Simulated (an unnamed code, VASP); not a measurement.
Two plane-wave programs on Rh

```
Rh
1.0
     0.00000    2.59933    2.59933
     2.59933    0.00000    2.59933
     2.59933    2.59933    0.00000
Rh
2
Direct
  0.87500 0.87500 0.87500
  0.12500 0.12500 0.12500
```

Alike in both runs: task relaxation of cell and atoms; functional PBE; k mesh 13 × 13 × 13; occupations fermi-dirac, width 0.05 eV; no spin polarisation.

```csv
,VASP,unnamed code
version,VASP 6.6.1,unnamed code
potentials or method,"VASP PAW PBE potentials, release 64 (Rh_pv)","PAW with the unnamed code's default frozen-core files, scalar-relativistic"
plane-wave cutoff (eV),600,420
valence electrons in the cell,30,34
```

|  | VASP | unnamed code | unnamed code less VASP |
| --- | --- | --- | --- |
| relaxed volume (Å³/atom) | 20.96 | 20.94 | -0.020 |
| relaxed cell length with the largest relative difference (Å) | 3.899 | 3.898 | -0.0013 |

VASP's potentials hold 30 valence electrons a cell and the unnamed code's 34, so a difference there can come from the potentials and not from the codes.

Noted on VASP's run: the volume moved by over 15 %.

How long it took:

- unnamed code: 26 s of wall time on 1 thread of an Arm Neoverse V1, started by `dft run input.yaml --threads 1 --pin off --max-ram 2048MiB --backend cpu --events-out ev --progress --plain --runs-dir out`.

Each run was timed once on a host shared with other jobs, which can slow it. The unnamed code's time covers its whole relaxation, of 7 steps. The unnamed code was a development build. These times show the scale of the cost.
